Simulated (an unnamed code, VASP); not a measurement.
# SiC16: VASP beside the unnamed code

INCAR

```
PREC = Accurate
ENCUT = 520
EDIFF = 1E-7
ISMEAR = 0
SIGMA = 0.05
LREAL = Auto
LASPH = T
NELM = 150
ALGO = Normal
ISIF = 2
LWAVE = F
LCHARG = F
ISPIN = 2
MAGMOM = 0 0 0 0 0 0 0 0 0 0 0 0 0 0 0 0 2
LORBIT = 11
LDIPOL = T
IDIPOL = 3
DIPOL = 0.5 0.5 0.310
GGA = PE
IVDW = 12
NBANDS = 52
```

File KPOINTS:

```
regular mesh
0
Gamma
  6 6 1
```

Contents of POSCAR:

```
SiC16
1.0
    4.9298676323      0.0000000000      0.0000000000
    0.0000000000      4.4224271195      0.0000000000
    0.0000000000      0.0000000000     22.6937497910
C Si
16 1
Direct
    0.2500000000      0.4155274488      0.1762599851
    0.7500000000      0.4155274488      0.1762599851
    0.0000000000      0.5195584910      0.2001803947
    0.5000000000      0.5195584910      0.2001803947
    0.0000000000      0.7272227621      0.2480852155
    0.5000000000      0.7272227621      0.2480852155
    0.2500000000      0.8312538043      0.2720056251
    0.7500000000      0.8312538043      0.2720056251
    0.2500000000      0.0442051686      0.3198734326
    0.7500000000      0.0442051686      0.3198734326
    0.0000000000      0.1500808487      0.3425973485
    0.5000000000      0.1500808487      0.3425973485
    0.0000000000      0.3779776253      0.3900566375
    0.5000000000      0.3779776253      0.3900566375
    0.2500000000      0.4764186278      0.4095290499
    0.7500000000      0.4764186278      0.4095290499
    0.5000000000      0.9764186278      0.5593500373
```

Input for the unnamed code:

```yaml
crystal:
  lattice:
    - [4.9298676323, 0.0, 0.0]
    - [0.0, 4.4224271195, 0.0]
    - [0.0, 0.0, 22.693749791]
  atoms:
    - { symbol: C, position: [0.25, 0.4155274488, 0.1762599851] }
    - { symbol: C, position: [0.75, 0.4155274488, 0.1762599851] }
    - { symbol: C, position: [0.0, 0.519558491, 0.2001803947] }
    - { symbol: C, position: [0.5, 0.519558491, 0.2001803947] }
    - { symbol: C, position: [0.0, 0.7272227621, 0.2480852155] }
    - { symbol: C, position: [0.5, 0.7272227621, 0.2480852155] }
    - { symbol: C, position: [0.25, 0.8312538043, 0.2720056251] }
    - { symbol: C, position: [0.75, 0.8312538043, 0.2720056251] }
    - { symbol: C, position: [0.25, 0.0442051686, 0.3198734326] }
    - { symbol: C, position: [0.75, 0.0442051686, 0.3198734326] }
    - { symbol: C, position: [0.0, 0.1500808487, 0.3425973485] }
    - { symbol: C, position: [0.5, 0.1500808487, 0.3425973485] }
    - { symbol: C, position: [0.0, 0.3779776253, 0.3900566375] }
    - { symbol: C, position: [0.5, 0.3779776253, 0.3900566375] }
    - { symbol: C, position: [0.25, 0.4764186278, 0.4095290499] }
    - { symbol: C, position: [0.75, 0.4764186278, 0.4095290499] }
    - { symbol: Si, position: [0.5, 0.9764186278, 0.5593500373], spin: 2.0 }
basis:
  ecutwfc: 420
kpoints:
  mp_grid: { grid: [6, 6, 1] }
hamiltonian:
  xc: pbe
  pseudopotentials: { kind: paw, paw: { folder: soft_1 } }
  dispersion: d3bj
scf:
  occupations: { method: gaussian, width: 0.05 }
output:
  forces: true
  eigenvalues: true
  populations: true
magnetization:
  spin_polarized: true
efield:
  axis: 3
  dipole_correction: true
  ramp_width: 0.04
```

Alike in both runs: task single point; functional PBE; dispersion D3(BJ); k mesh 6 × 6 × 1; occupations gaussian, width 0.05 eV; collinear spin.

|  | VASP | unnamed code |
| --- | --- | --- |
| version | VASP 6.6.1 | unnamed code |
| potentials or method | VASP PAW PBE potentials, release 64 (C, Si) | scalar-relativistic, plane waves, PAW |
| plane-wave cutoff (eV) | 520 | 420 |
| valence electrons in the cell | 68 | 68 |

```tsv
	VASP	unnamed code	unnamed code less VASP
gap on the k mesh at the Fermi level (eV)	none	none	-
rms of the force components (eV/Å)	0.884	0.887	+0.0029
net moment per atom (μB)	0.00	0.12	+0.119
size of the moment on the site where the two differ most (μB)	0.04	1.49	+1.454
```

The net moments are unlike, so the other rows may belong to different states. Site moments also hang on the region over which each program counts them. Atom by atom the forces differ by 0.029 eV/Å (rms over components). A gap of «none» marks a metal or a gap that the smearing closes.

Run times:

|  | VASP | unnamed code |
| --- | --- | --- |
| wall time | not given | 38 s |
| run on | 1 core | 2 threads |
| processor | virtual AMD Turin | AMD EPYC 9R45 (Zen 5) |
| launch command | `mpirun -np 1 vasp_std > vasp.out` | `dft run input.yaml --threads 2 --pin off --max-ram 6144MiB --backend cpu --events-out ev --progress --plain --runs-dir out` |

Each run was timed once on a host shared with other jobs, which can slow it. A time includes anything else that the run computed. The unnamed code was a development build.
